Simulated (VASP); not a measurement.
Input of a VASP 6.6.1 run:

File POSCAR:

```
Ba2HfO4
1.0
    6.3605927017      0.0000000000      0.0000000000
    0.0000000000      6.3605927017      0.0000000000
    0.0000000000      0.0000000000      3.4931891102
Ba Hf O
2 1 4
Direct
    0.5000000000      0.0000000000      0.5000000000
    0.0000000000      0.5000000000      0.5000000000
    0.0000000000      0.0000000000      0.0000000000
    0.2217636981      0.7782363019      0.0000000000
    0.2217636981      0.2217636981      0.0000000000
    0.7782363019      0.7782363019      0.0000000000
    0.7782363019      0.2217636981      0.0000000000
```

Contents of INCAR.step1:

```
SYSTEM = Ba2HfO4
PREC = Accurate
ENCUT = 660
ISMEAR = -1
SIGMA = 0.03
LREAL = .FALSE.
LASPH = .TRUE.
NELM = 120
NBANDS = 36
GGA = PE
ALGO = Normal
EDIFF = 1E-5
LWAVE = .TRUE.
LCHARG = .FALSE.
GGA_COMPAT = .FALSE.
```

The input INCAR.step2:

```
SYSTEM = Ba2HfO4
PREC = Accurate
ENCUT = 660
EDIFF = 1E-6
ISMEAR = -1
SIGMA = 0.03
LREAL = .FALSE.
LASPH = .TRUE.
NELM = 120
ALGO = Normal
ISIF = 2
LWAVE = .FALSE.
LCHARG = .TRUE.
METAGGA = R2SCAN
LMIXTAU = .TRUE.
LUSE_VDW = .TRUE.
IVDW_NL = 2
BPARAM = 11.95
CPARAM = 0.0093
LELF = .TRUE.
LVHAR = .TRUE.
NBANDS = 36
ISTART = 1
GGA_COMPAT = .FALSE.
```

File KPOINTS:

```
regular mesh
0
G
  4 4 6
  0 0 0
```

Potentials or basis: VASP PAW PBE potentials, release 64 (Ba_sv, Hf_pv, O).

Run with:

```sh
$ cat potpaw_PBE.64/Ba_sv/POTCAR potpaw_PBE.64/Hf_pv/POTCAR potpaw_PBE.64/O/POTCAR > POTCAR
$ cp INCAR.step1 INCAR
$ mpirun -np 1 vasp_std > vasp.out
$ cp INCAR.step2 INCAR
$ mpirun -np 1 vasp_std > vasp.out
```

Task: Predict the largest force.

Result: 0.137 eV/Å.

Task: Estimate the band gap on the k mesh.

Result: Zero (bands 27 and 28 overlap by 0.16 eV).

Stress tensor (GPa, compression positive):
```
0.28 0.00 0.00
0.00 0.28 0.00
0.00 0.00 1.24
```

Caveat: the PAW data sets were made with another functional, which shifts forces and pressure a little; spin-orbit coupling is left out, which moves the levels of the heavy elements.

Timing: the VASP run behind this (7 atoms in its input) took 24 min of wall time on one MPI rank of virtual AMD Turin. The host was shared with other jobs, which can slow a run.
